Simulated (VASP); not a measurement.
# Tl (P6_3/mmc) in VASP: single point with PBE

Aim: the single point of Tl with PBE.

Program: VASP 6.6.1. These are calculated values, not measurements. Logs are shortened: lines on timing, memory, paths and dates and some standing lists are left out, and cuts for length are marked.

### Step 1. The cell of the first run

It takes space group P6_3/mmc (No. 194, hexagonal). Conventional cell: a = 3.634 Å, b = 3.634 Å, c = 5.494 Å, α = 90.00°, β = 90.00°, γ = 120.00°. Within 4.5 Å of Tl (site symmetry -6m2) lie 12 Tl at 3.46 to 3.63 Å.

### Step 2. Single point, PBE

Input file INCAR:

```
ALGO = Fast ; EDIFF = 1E-7
ENCUT = 520 ; GGA = PE
ISIF = 2 ; ISMEAR = 0
LASPH = True ; LCHARG = False
LREAL = False ; LWAVE = False
NBANDS = 62 ; NELM = 80
PREC = Accurate ; SIGMA = 0.1
```

Input file KPOINTS:

```
k-points
0
Gamma
  8 6 6
```

Input file POSCAR:

```
Tl
1.0
    0.0000000000      0.0000000000      5.4942765172
   -7.2676120258     -0.0000000001      0.0000000000
    3.6338060130     -6.2939366391      0.0000000000
Tl
8
Direct
    0.2500000000      0.3333333333      0.1666666667
    0.2500000000      0.3333333333      0.6666666667
    0.2500000000      0.8333333333      0.1666666667
    0.2500000000      0.8333333333      0.6666666667
    0.7500000000      0.1666666667      0.3333333333
    0.7500000000      0.1666666667      0.8333333333
    0.7500000000      0.6666666667      0.3333333333
    0.7500000000      0.6666666667      0.8333333333
```

Potentials or basis: VASP PAW PBE potentials, release 64 (Tl_d).

Started as:

```bash
$ cat potpaw_PBE.64/Tl_d/POTCAR > POTCAR
$ mpirun -np 1 vasp_std > vasp.out
```

OUTCAR:

```text
EDIFF = 1E-7
   ENCUT = 520
   GGA = PE
   ISIF = 2
   ISMEAR = 0
   LASPH = True
   LREAL = False
   NELM = 80
   PREC = Accurate

 ion  position               nearest neighbor table
   1  0.250  0.333  0.167-   5 3.46   5 3.46   6 3.46   6 3.46   7 3.46   7 3.46   4 3.63   4 3.63
                             2 3.63   2 3.63   3 3.63   3 3.63
   2  0.250  0.333  0.667-   6 3.46   6 3.46   5 3.46   5 3.46   8 3.46   8 3.46   3 3.63   3 3.63
                             1 3.63   1 3.63   4 3.63   4 3.63
   3  0.250  0.833  0.167-   7 3.46   7 3.46   8 3.46   8 3.46   5 3.46   5 3.46   2 3.63   2 3.63
                             4 3.63   4 3.63   1 3.63   1 3.63
   4  0.250  0.833  0.667-   8 3.46   8 3.46   7 3.46   7 3.46   6 3.46   6 3.46   1 3.63   1 3.63
                             3 3.63   3 3.63   2 3.63   2 3.63
   5  0.750  0.167  0.333-   1 3.46   1 3.46   2 3.46   2 3.46   3 3.46   3 3.46   8 3.63   8 3.63
                             6 3.63   6 3.63   7 3.63   7 3.63
   6  0.750  0.167  0.833-   2 3.46   2 3.46   1 3.46   1 3.46   4 3.46   4 3.46   7 3.63   7 3.63
                             5 3.63   5 3.63   8 3.63   8 3.63
   7  0.750  0.667  0.333-   3 3.46   3 3.46   4 3.46   4 3.46   1 3.46   1 3.46   6 3.63   6 3.63
                             8 3.63   8 3.63   5 3.63   5 3.63
   8  0.750  0.667  0.833-   4 3.46   4 3.46   3 3.46   3 3.46   2 3.46   2 3.46   5 3.63   5 3.63
                             7 3.63   7 3.63   6 3.63   6 3.63

  LATTYP: Found a hexagonal cell.
 ALAT       =     7.2676120258
 C/A-ratio  =     0.7559947473

  Lattice vectors:

 A1 = (  -7.2676120258,  -0.0000000001,   0.0000000000)
 A2 = (   3.6338060130,  -6.2939366391,   0.0000000000)
 A3 = (   0.0000000000,   0.0000000000,   5.4942765172)

Analysis of symmetry for initial positions (statically):
=====================================================================
 Subroutine PRICEL returns following result:

  LATTYP: Found a hexagonal cell.
 ALAT       =     3.6338060129
 C/A-ratio  =     1.5119894947

  Lattice vectors:

 A1 = (  -3.6338060129,  -0.0000000001,   0.0000000000)
 A2 = (   1.8169030065,  -3.1469683195,   0.0000000000)
 A3 = (   0.0000000000,   0.0000000000,   5.4942765172)

   4 primitive cells build up your supercell.

 Routine SETGRP: Setting up the symmetry group for a
 hexagonal supercell.

 Subroutine GETGRP returns: Found 24 space group operations
 (whereof 12 operations were pure point group operations)
 out of a pool of 24 trial point group operations.

The static configuration has the point symmetry D_3d.
 The point group associated with its full space group is D_6h.

Analysis of symmetry for dynamics (positions and initial velocities):
=====================================================================
 Subroutine PRICEL returns following result:

  LATTYP: Found a hexagonal cell.
 ALAT       =     3.6338060129
 C/A-ratio  =     1.5119894947

  Lattice vectors:

 A1 = (  -3.6338060129,  -0.0000000001,   0.0000000000)
 A2 = (   1.8169030065,  -3.1469683195,   0.0000000000)
 A3 = (   0.0000000000,   0.0000000000,   5.4942765172)

   4 primitive cells build up your supercell.

 Routine SETGRP: Setting up the symmetry group for a
 hexagonal supercell.

 Subroutine GETGRP returns: Found 24 space group operations
 (whereof 12 operations were pure point group operations)
 out of a pool of 24 trial point group operations.

The dynamic configuration has the point symmetry D_3d.
 The point group associated with its full space group is D_6h.

 Subroutine INISYM returns: Found 24 space group operations
 (whereof 12 operations are pure point group operations),
 and found     4 'primitive' translations

----------------------------------------------------------------------------------------

                                     Primitive cell

  volume of cell :      62.8296

  direct lattice vectors                    reciprocal lattice vectors
    -3.633806013 -0.000000000  0.000000000    -0.275193556 -0.158883074  0.000000000
     1.816903006 -3.146968320  0.000000000     0.000000000 -0.317766148  0.000000000
     0.000000000  0.000000000  5.494276517     0.000000000  0.000000000  0.182007585

  length of vectors
     3.633806013  3.633806013  5.494276517     0.317766148  0.317766148  0.182007585

  position of ions in fractional coordinates (direct lattice)
     0.666666667  0.333333333  0.250000000
     0.333333333  0.666666667  0.750000000

  ion indices of the primitive-cell ions
   primitive index   ion index
                 1           1
                 2           5

----------------------------------------------------------------------------------------

 KPOINTS: k-points

Automatic generation of k-mesh.
 Grid dimensions read from file:
 generate k-points for:    8    6    6

 Generating k-lattice:

  Cartesian coordinates                     Fractional coordinates (reciprocal lattice)
     0.000000000  0.000000000  0.022750948     0.125000000  0.000000000  0.000000000
    -0.022932796 -0.013240256  0.000000000     0.000000000  0.166666667  0.000000000
     0.000000000 -0.026480512  0.000000000     0.000000000 -0.000000000  0.166666667

  Length of vectors
     0.022750948  0.026480512  0.026480512

  Shift w.r.t. Gamma in fractional coordinates (k-lattice)
     0.000000000  0.000000000  0.000000000

 Subroutine IBZKPT returns following result:
 ===========================================

 Found     35 irreducible k-points:

 Following reciprocal coordinates:
            Coordinates               Weight
  0.000000  0.000000  0.000000      1.000000
  0.125000  0.000000  0.000000      2.000000
  0.250000  0.000000  0.000000      2.000000
  0.375000  0.000000  0.000000      2.000000
  0.500000  0.000000  0.000000      1.000000
  0.000000  0.166667  0.000000      6.000000
[... 16 lines left out ...]
  0.250000  0.166667  0.166667     12.000000
  0.375000  0.166667  0.166667     12.000000
 [... further k-points ...]
   k-points           NKPTS =     35   k-points in BZ     NKDIM =     35   number of bands    NBANDS=     62
   number of dos      NEDOS =    301   number of ions     NIONS =      8
   total plane-waves  NPLWV = 122472
   dimension x,y,z NGX =    42 NGY =   54 NGZ =   54
   dimension x,y,z NGXF=    84 NGYF=  108 NGZF=  108
   ions per type =               8
   NGX,Y,Z   is equivalent  to a cutoff of  12.71, 12.35, 12.35 a.u.
   NGXF,Y,Z  is equivalent  to a cutoff of  25.42, 24.70, 24.70 a.u.
 SYSTEM =  unknown system
   PREC   = accura    normal or accurate (medium, high low for compatibility)
   ISTART =      0    job   : 0-new  1-cont  2-samecut
   ICHARG =      2    charge: 1-file 2-atom 10-const
   ISPIN  =      1    spin polarized calculation?
   LNONCOLLINEAR =      F non collinear calculations
   LSORBIT =      F    spin-orbit coupling
   LASPH  =      T    aspherical Exc in radial PAW
   ENCUT  =  520.0 eV  38.22 Ry    6.18 a.u.  10.22 13.51 13.51*2*pi/ulx,y,z
   NELM   =     80;   NELMIN=  2; NELMDL= -5     # of ELM steps
   EDIFF  = 0.1E-06   stopping-criterion for ELM
   LREAL  =      F    real-space projection
   EDIFFG = 0.1E-05   stopping-criterion for IOM
   NSW    =      0    number of steps for IOM
   IBRION =     -1    ionic relax: 0-MD 1-quasi-New 2-CG
   NFREE  =      0    steps in history (QN), initial steepest desc. (CG)
   ISIF   =      2    stress and relaxation
   ISYM   =      2    0-nonsym 1-usesym 2-fastsym
   POTIM  = 0.5000    time-step for ionic-motion
   TEBEG  =    0.0;   TEEND  =   0.0 temperature during run
   PSTRESS=    0.0 pullay stress
   NELECT =     104.0000    total number of electrons
   NUPDOWN=      -1.0000    fix difference up-down
   EMIN   =  10.00;   EMAX   =-10.00  energy-range for DOS
   EFERMI =   0.00;   METHOD = LEGACY
   ISMEAR =     0;   SIGMA  =   0.10  broadening in eV -4-tet -1-fermi 0-gaus
   EFERMI_NEDOS =   21; number of points for ismear=-14 and -15
   IALGO  =     68    algorithm
   IMIX   =      4    mixing-type and parameters
     AMIX     =   0.40;   BMIX     =  1.00
     AMIX_MAG =   1.60;   BMIX_MAG =  1.00
  volume/ion in A,a.u.               =      31.41       212.00
  Fermi-wavevector in a.u.,A,eV,Ry     =   1.219957  2.305384 20.249473  1.488294
  Thomas-Fermi vector in A             =   2.355191
   LORBIT       =      0    0 simple, 1 ext, 2 COOP (PROOUT), +10 PAW based schemes
   GGA     = PE    functional components
   LHFCALC =     F    Hartree Fock is set to
   AEXX    =    0.0000 exact exchange contribution
   IVDW    =     0    specifies the selected vdW correction
   LEPSILON=     F    determine dielectric tensor
   LRPA    =     F    only Hartree local field effects (RPA)
 non-spin polarized calculation
 RMM-DIIS sequential band-by-band and
 Gauss-broadening in eV      SIGMA  =   0.10
  energy-cutoff  :      520.00
  volume of cell :      251.32
 maximum number of plane-waves:      6812
 NGX is ok and might be reduce to    42

 number of electron     103.9999978 magnetization

 Free energy of the ion-electron system (eV)
  ---------------------------------------------------
  ext. energy  EPLUGINS =         0.00000000
  ---------------------------------------------------
  free energy    TOTEN  =       -17.81591556 eV

  energy without entropy =      -17.80477029  energy(sigma->0) =      -17.81034292

 E-fermi :   5.6545     XC(G=0):  -9.7258

 val. band max:        5.6539989242   @ k =   0.2500   0.0000   0.0000
 cond. band min:       5.6932358075   @ k =   0.2500   0.3333   0.3333
 fundamental gap:      0.0392368833
 Fermi energy:         5.6545154175

 k-point     1 :       0.0000    0.0000    0.0000
  band No.  band energies     occupation
      1      -6.1064      2.00000
      2      -6.1064      2.00000
      3      -6.1064      2.00000
      4      -6.0039      2.00000
      5      -6.0031      2.00000
      6      -6.0031      2.00000
[... 54 lines left out ...]
     61       8.9060      0.00000
     62       9.3335      0.00000

 k-point     2 :       0.1250    0.0000    0.0000
  band No.  band energies     occupation
      1      -6.0945      2.00000
      2      -6.0945      2.00000
      3      -6.0945      2.00000
      4      -6.0310      2.00000
      5      -6.0310      2.00000
      6      -6.0310      2.00000
[... 1429 lines left out ...]
      6      -5.9652      2.00000
[... 54 lines left out ...]
     61      10.1898      0.00000
     62      10.6585      0.00000

 [... further k-points ...]

------------------------ aborting loop because EDIFF is reached ----------------------------------------

  FORCE on cell =-STRESS in cart. coord.  units (eV):
  Direction    XX          YY          ZZ          XY          YZ          ZX
  --------------------------------------------------------------------------------------
  -------------------------------------------------------------------------------------
  Total       -0.0165867     -0.0165867     -0.0890152      0.0000000     -0.0000000      0.0000000
  in kB       -0.1057418     -0.1057418     -0.5674798      0.0000000     -0.0000000      0.0000000
  external PRESSURE =      -0.2596545 kB  Pullay stress =       0.0000000 kB

 VOLUME and BASIS-vectors are now :
 -----------------------------------------------------------------------------
  energy-cutoff  :      520.00
  volume of cell :      251.32
      direct lattice vectors                 reciprocal lattice vectors
     0.000000000  0.000000000  5.494276517     0.000000000  0.000000000  0.182007585
    -7.267612026 -0.000000000  0.000000000    -0.137596778 -0.079441537  0.000000000
     3.633806013 -6.293936639  0.000000000     0.000000000 -0.158883074  0.000000000

 POSITION                                       TOTAL-FORCE (eV/Angst)
 -----------------------------------------------------------------------------------
     -1.81690     -1.04899      1.37357        -0.000000      0.000000      0.000000
      0.00000     -4.19596      1.37357         0.000000      0.000000     -0.000000
     -5.45071     -1.04899      1.37357        -0.000000      0.000000      0.000000
     -3.63381     -4.19596      1.37357        -0.000000      0.000000     -0.000000
     -0.00000     -2.09798      4.12071         0.000000     -0.000000     -0.000000
      1.81690     -5.24495      4.12071         0.000000     -0.000000      0.000000
     -3.63381     -2.09798      4.12071         0.000000     -0.000000      0.000000
     -1.81690     -5.24495      4.12071         0.000000     -0.000000      0.000000
 -----------------------------------------------------------------------------------
    total drift:                                0.000000     -0.000000     -0.000000

  FREE ENERGIE OF THE ION-ELECTRON SYSTEM (eV)
  ---------------------------------------------------
  free  energy   TOTEN  =       -17.8159155569 eV

  energy  without entropy=      -17.8047702927  energy(sigma->0) =      -17.81034292
```

It took 13 min on 1 thread of Intel Xeon Platinum 8259CL at 2.50GHz (Skylake/Cascade Lake), shared host; peak memory 0.57 GiB.

What came out:

| Property | Result |
| --- | --- |
| Free energy | -17.8159 eV |
| Pressure | 0.0 GPa |
| Band gap on the k mesh | zero (bands 52 and 53 overlap by 2.94 eV) |

Levels at points of the mesh, in eV from the Fermi level:
| k point | band 48 | band 49 | band 50 | band 51 | band 52 | band 53 | band 54 | band 55 | band 56 | band 57 |
| --- | --- | --- | --- | --- | --- | --- | --- | --- | --- | --- |
| (0.00, 0.00, 0.00) | -4.68 | -2.31 | -0.55 | -0.55 | -0.55 | 0.90 | 0.90 | 0.90 | 1.35 | 1.35 |
| (0.50, 0.00, 0.00) | -4.91 | -2.00 | -2.00 | -2.00 | -2.00 | -2.00 | -2.00 | 3.75 | 3.75 | 4.92 |
| (0.00, 0.50, 0.00) | -3.91 | -1.06 | -1.06 | -0.24 | -0.24 | 0.47 | 0.47 | 1.09 | 1.09 | 1.41 |
| (0.50, 0.50, 0.00) | -5.21 | -0.49 | -0.49 | -0.49 | -0.49 | 1.66 | 1.66 | 1.66 | 1.66 | 1.94 |

Caveat: spin-orbit coupling is left out, which moves the levels of the heavy elements.

The gap in the log of VASP goes by the Fermi energy; the results here count the filled bands.